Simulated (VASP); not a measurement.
A run of VASP 6.6.1:

Contents of INCAR:

```
  PREC = Accurate
  ENCUT = 500
  EDIFF = 1E-7
  ISMEAR = 0
  SIGMA = 0.01
  LREAL = False
  LASPH = True
  NELM = 120
  ALGO = Normal
  ISIF = 3
  LWAVE = False
  LCHARG = False
  IBRION = 2
  NSW = 100
  EDIFFG = -0.002
  GGA_COMPAT = False
  NELMIN = 4
```

The input KPOINTS:

```
Automatic mesh
0
Gamma
  10 10 10
```

The input POSCAR:

```
PbSe
1.0
    0.0000000000      3.0908235400      3.0908235400
    3.0908235400      0.0000000000      3.0908235400
    3.0908235400      3.0908235400      0.0000000000
Pb Se
1 1
Direct
    0.0000000000      0.0000000000      0.0000000000
    0.5000000000      0.5000000000      0.5000000000
```

Potentials or basis: VASP PAW LDA potentials, release 64 (Pb_d, Se).

The run is started by

```bash
$ cat potpaw_LDA.64/Pb_d/POTCAR potpaw_LDA.64/Se/POTCAR > POTCAR
$ mpirun -np 1 vasp_std > vasp.out
```

Hardware: 1 thread of Intel Xeon 8481C (shared host).

Q: How long does it take, and how much memory?

A: It took 2.7 min on 1 thread of Intel Xeon 8481C (shared host), peak memory 0.19 GiB. Counts: scf iterations 100, k points 47, ion steps 20.
